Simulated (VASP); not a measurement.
A run of VASP 6.6.1 is set up as follows.

INCAR

```
SYSTEM = SiC
  PREC = Accurate
  ENCUT = 520
  EDIFF = 1E-6
  ISMEAR = 0
  SIGMA = 0.1
  LREAL = .False.
  LASPH = .True.
  NELM = 120
  ALGO = Normal
  ISIF = 2
  LWAVE = .False.
  LCHARG = .False.
  LDIPOL = .True.
  IDIPOL = 3
  DIPOL = 0.5 0.5 0.500
  GGA = PE
  IVDW = 12
  NBANDS = 11
  GGA_COMPAT = .False.
  NELMDL = -8
```

KPOINTS

```
Automatic mesh
0
Gamma
  9 9 1
  0 0 0
```

File POSCAR:

```
SiC
1.0
    3.0912139997      0.0000000000      0.0000000000
   -1.5456069998      2.6770698522      0.0000000000
    0.0000000000      0.0000000000     28.0000000000
C Si
1 1
Direct
    0.3333333333      0.6666666667      0.5000017839
    0.6666666667      0.3333333333      0.4999982161
```

Potentials or basis: VASP PAW PBE potentials, release 64 (C, Si).

The run is started by

```console
$ cat potpaw_PBE.64/C/POTCAR potpaw_PBE.64/Si/POTCAR > POTCAR
$ mpirun -np 1 vasp_std > vasp.out
```

Task: Predict the band gap on the k mesh.

Result: 2.57 eV.

Task: Predict the dispersion energy per atom.

Result: -0.122 eV.

Run time: the PBE+D3(BJ) single point behind this (2 atoms in its input) needed 42 s of wall time on one MPI rank of Intel Xeon Platinum 8559C (Emerald Rapids). The host was shared with other jobs.
